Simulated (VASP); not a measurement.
A run of VASP 6.6.1 is set up as follows.

Contents of INCAR:

```
PREC = Accurate ; ENCUT = 520
EDIFF = 1E-6 ; ISMEAR = -1
SIGMA = 0.1 ; LREAL = False
LASPH = True ; NELM = 60
ALGO = Normal ; ISIF = 2
LWAVE = False ; LCHARG = False
GGA = PE ; NBANDS = 11
```

The input KPOINTS:

```
Automatic mesh
0
Gamma
  19 19 19
```

File POSCAR:

```
Pt
1.0
    0.0000000000      1.9859426440      1.9859426440
    1.9859426440      0.0000000000      1.9859426440
    1.9859426440      1.9859426440      0.0000000000
Pt
1
Direct
    0.0000000000      0.0000000000      0.0000000000
```

Potentials or basis: VASP PAW PBE potentials, release 64 (Pt).

The run is started by

```sh
$ cat potpaw_PBE.64/Pt/POTCAR > POTCAR
$ mpirun -np 1 vasp_std > vasp.out
```

Question: Predict the band gap on the k mesh.

Answer: Zero (bands 5 and 6 overlap by 2.06 eV).

Question: What does it give for the pressure?

Answer: -0.5 GPa.

Caveat: spin-orbit coupling is left out, which moves the levels of the heavy elements.

Timing: the PBE single point behind this took 23 s of wall time on one MPI rank of Intel Xeon 8481C. The host was shared, so the time is rough.
